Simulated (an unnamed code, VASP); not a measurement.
## One calculation of Tl, two programs

```
Tl
1.0
     5.53036    0.00000    0.00000
    -2.76518    4.78943    0.00000
     0.00000    0.00000    3.27420
Tl
3
Direct
  0.33333 0.66667 0.50000
  0.00000 0.00000 0.00000
  0.66667 0.33333 0.50000
```

Alike in both runs: functional PBEsol; k mesh 9 × 9 × 14; occupations gaussian, width 0.1 eV; no spin polarisation.

The unnamed code relaxed the structure, and its values are those at the end. VASP's run is a single point on that final structure, the one shown.

```csv
,VASP,unnamed code
version,VASP 6.6.1,unnamed code
potentials or method,"VASP PAW PBE potentials, release 64 (Tl_d)","scalar-relativistic, plane waves, PAW"
plane-wave cutoff (eV),520,420
valence electrons in the cell,39,39
```

|  | VASP | unnamed code | unnamed code less VASP |
| --- | --- | --- | --- |
| gap on the k mesh at the Fermi level (eV) | none | none | - |
| pressure (GPa) | -0.1 | 0.0 | +0.06 |

VASP's potentials were made for PBE, not for PBEsol. A gap of «none» marks a metal or a gap that the smearing closes. The functional is the same, so the differences come from potentials, cutoffs and numerics.

Spin-orbit coupling is off throughout.

How long it took:

|  | unnamed code | VASP |
| --- | --- | --- |
| wall time | 58 s | not given |
| run on | 1 thread | 1 core |
| processor | AMD EPYC 7R43 (Zen 3) | Intel Xeon Platinum 8259CL (Skylake/Cascade Lake) |
| launch command | `dft run input.yaml --threads 1 --pin off --max-ram 2560MiB --backend cpu --events-out ev --progress --plain --runs-dir out` | `mpirun -np 1 vasp_std > vasp.out` |

Each run was timed once on a host shared with other jobs, which can slow it. The unnamed code's time covers its whole relaxation, of 4 steps. The unnamed code was a development build. These times show the scale of the cost.
